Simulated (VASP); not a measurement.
Crystal: BaScO3.

```xyz
5
Lattice="4.2197 0.0000 0.0000 0.0000 4.2197 0.0000 0.0000 0.0000 4.2197" Properties=species:S:1:pos:R:3 pbc="T T T"
Ba    0.0000    0.0000    0.0000
Sc    2.1098    2.1098    2.1098
O     2.1098    2.1098    0.0000
O     2.1098    0.0000    2.1098
O     0.0000    2.1098    2.1098
```

* Program: VASP 6.6.1
* Task: relaxation of cell and atoms
* Functional: LDA
* Potentials or basis: VASP PAW LDA potentials, release 64 (Ba_sv, Sc_sv, O)
* Cutoff: 600 eV
* k mesh: 6 × 6 × 6
* Occupations: fermi-dirac, width 0.02 eV
* Spin: no spin polarisation

At the start: pressure -8.8 GPa; volume 15.03 Å³/atom.

Where does the relaxation end?

Over 3 steps the energy falls by 31.5 meV/atom and the volume is 13.95 Å³/atom (-7.2 %); space group Pm-3m (No. 221, to 0.1 Å) before and after.

Step by step:
```tsv
step	energy change (eV)	largest force (eV/Å)	pressure (GPa)	volume (Å³)
1	0.0000	0.0000	-8.75	75.14
2	-0.0891	0.0000	7.16	66.56
3	-0.1574	0.0000	-0.04	69.76
```

Final structure:
```
Ba Sc O
1.0
     4.11660    0.00000    0.00000
     0.00000    4.11660    0.00000
     0.00000    0.00000    4.11660
Ba Sc O
1 1 3
Direct
  0.00000 0.00000 0.00000
  0.50000 0.50000 0.50000
  0.50000 0.50000 0.00000
  0.50000 0.00000 0.50000
  0.00000 0.50000 0.50000
```

Caveat: an odd number of electrons without spin polarisation forces a metal; a magnetic or distorted state may lie lower.

The LDA cell relaxation behind this (5 atoms in its input) took 89 s on one MPI rank of Intel Xeon 8481C. Launch command: `mpirun -np 1 vasp_std > vasp.out`. The host was shared with other jobs.
